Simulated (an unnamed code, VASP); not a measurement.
# One calculation of PbSe, two programs

File INCAR:

```
SYSTEM = PbSe
ALGO = Normal
EDIFF = 1E-6
ENCUT = 520
GGA = PE
ISIF = 2
ISMEAR = 0
IVDW = 12
LASPH = .True.
LCHARG = .False.
LREAL = .False.
LWAVE = .False.
NBANDS = 17
NELM = 80
PREC = Accurate
SIGMA = 0.03
```

File KPOINTS:

```
k-points
0
Gamma
  10 10 10
  0 0 0
```

POSCAR

```
PbSe
1.0
    0.0000000000      3.0621500000      3.0621500000
    3.0621500000      0.0000000000      3.0621500000
    3.0621500000      3.0621500000      0.0000000000
Pb Se
1 1
Direct
   -0.0367388926     -0.0367388926      0.0367388926
    0.5000000000      0.5000000000      0.5000000000
```

Input for the unnamed code:

```yaml
crystal:
  lattice:
    - [0.0, 3.06215, 3.06215]
    - [3.06215, 0.0, 3.06215]
    - [3.06215, 3.06215, 0.0]
  atoms:
    - { symbol: Pb, position: [-0.0367388926, -0.0367388926, 0.0367388926] }
    - { symbol: Se, position: [0.5, 0.5, 0.5] }
basis:
  ecutwfc: 420
kpoints:
  mp_grid: { grid: [10, 10, 10] }
hamiltonian:
  xc: pbe
  dispersion: d3bj
scf:
  occupations: { method: gaussian, width: 0.03 }
output:
  forces: true
  stress: true
  eigenvalues: true
```

Change from the starting cell: all Pb atoms moved +0.225 Å, as atom 1 towards its neighbour atom 2 (Se) at 3.062 Å.

Alike in both runs: task single point; functional PBE; dispersion D3(BJ); k mesh 10 × 10 × 10; occupations gaussian, width 0.03 eV; no spin polarisation.

```csv
,VASP,unnamed code
version,VASP 6.6.1,unnamed code
potentials or method,"VASP PAW PBE potentials, release 64 (Pb_d, Se)","scalar-relativistic, plane waves, PAW"
plane-wave cutoff (eV),520,420
valence electrons in the cell,20,30
```

```csv
,VASP,unnamed code,unnamed code less VASP
gap on the k mesh at the Fermi level (eV),0.74,0.74,-0.006
least direct gap on the mesh (eV),0.74,0.74,-0.006
pressure (GPa),1.0,1.0,+0.01
"traceless stress, the component that is largest in VASP (GPa)",1.47,1.46,-0.014
rms of the force components (eV/Å),0.175,0.172,-0.0030
```

Atom by atom the forces differ by 0.003 eV/Å (rms over components). VASP's potentials hold 20 valence electrons a cell and the unnamed code's 30, so a difference there can come from the potentials and not from the codes.

Spin-orbit coupling is off throughout.

Cost of the runs:

- unnamed code: 12 s of wall time on 1 thread (processor not recorded), started by `dft run input.yaml --threads 1 --pin off --max-ram 1228MiB --backend cpu --events-out ev --progress --plain --runs-dir out`.

Each run was timed once on a host shared with other jobs, which can slow it. A run may also have computed things that aren't shown. The unnamed code was a development build. These times show the scale of the cost.
